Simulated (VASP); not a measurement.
# SiNi20: single point with LDA

The system is SiNi20, a slab with vacuum.

```
Ni Si
1.0
     3.73777    2.15800    0.00000
    -3.73777    2.15800    0.00000
     0.00000    0.00000   25.20749
Ni Si
20 1
Direct
  0.00000 0.00000 0.25786
  0.33333 0.66667 0.25786
  0.66667 0.33333 0.25786
  0.33333 0.33333 0.33857
  0.66667 0.00000 0.33857
  0.00000 0.66667 0.33857
  0.33333 0.00000 0.41487
  0.66667 0.66667 0.41487
  0.00000 0.33333 0.41487
  0.00012 0.00000 0.49182
  0.33333 0.66679 0.49182
  0.66654 0.33321 0.49182
  0.33333 0.32939 0.56905
  0.66272 0.00000 0.56905
  0.00395 0.67061 0.56905
  0.66667 0.66667 0.64504
  0.00000 0.33333 0.64504
  0.00547 0.00000 0.71997
  0.33333 0.67213 0.71997
  0.66120 0.32787 0.71997
  0.33333 0.00000 0.64546
```

```
Program             : VASP 6.6.1
Task                : single point
Functional          : LDA
Potentials or basis : VASP PAW LDA potentials, release 64 (Ni, Si)
Cutoff              : 520 eV
k mesh              : 9 × 9 × 1
Occupations         : gaussian, width 0.1 eV
Spin                : collinear spin, ferromagnetic start
Starting moments    : [0.7, 0.7, 0.7, 0.7, 0.7, 0.7, 0.7, 0.7, 0.7, 0.7, 0.7, 0.7, 0.7, 0.7, 0.7, 0.7, 0.7, 0.7, 0.7, 0.7, 0.7] μB
```

```json
{
 "Largest force": "0.706 eV/Å",
 "Net moment": "9.13 μB per cell",
 "Site moments": "Ni +0.63, +0.64, +0.61, +0.59, +0.54, +0.33, +0.18, +0.22 (each value once); Si -0.01 μB",
 "Valence electrons inside the program's atomic spheres": "Ni 9.18, 9.36, 9.40, 9.41, 9.46, 9.53, 9.31 (each value once); Si 1.58"
}
```

Forces in eV/Å, atoms in the order of the input:
```
Ni  -0.012 -0.007  0.703
Ni   0.012 -0.007  0.703
Ni   0.000  0.014  0.703
Ni  -0.005  0.003 -0.705
Ni   0.005  0.003 -0.705
Ni   0.000 -0.006 -0.705
Ni   0.000  0.000  0.002
Ni   0.000  0.000  0.007
Ni   0.000  0.000  0.007
Ni  -0.001 -0.001  0.000
Ni   0.001 -0.001  0.000
Ni   0.000  0.001  0.000
Ni   0.001 -0.001 -0.011
Ni  -0.001 -0.001 -0.011
Ni   0.000  0.002 -0.011
Ni   0.000  0.000 -0.002
Ni   0.000  0.000 -0.002
Ni  -0.001 -0.001  0.013
Ni   0.001 -0.001  0.013
Ni   0.000  0.001  0.013
Si   0.000  0.000 -0.008
```

Levels at points of the mesh, in eV from the Fermi level:
Spin up:
| k point | band 103 | band 104 | band 105 | band 106 | band 107 | band 108 | band 109 | band 110 |
| --- | --- | --- | --- | --- | --- | --- | --- | --- |
| (0.00, 0.00, 0.00) | -0.43 | -0.34 | -0.30 | -0.30 | -0.29 | 0.19 | 2.53 | 2.72 |
Spin down:
| k point | band 94 | band 95 | band 96 | band 97 | band 98 | band 99 | band 100 | band 101 |
| --- | --- | --- | --- | --- | --- | --- | --- | --- |
| (0.00, 0.00, 0.00) | -0.17 | -0.10 | -0.09 | -0.09 | -0.03 | -0.03 | 0.00 | 0.04 |

Wall time 26 min on 1 × NVIDIA H100 80GB with 1 thread of Intel(R) Xeon(R) Platinum 8481C CPU @ 2.70GHz (Sapphire Rapids) (shared host), peak memory 1.9 GiB.
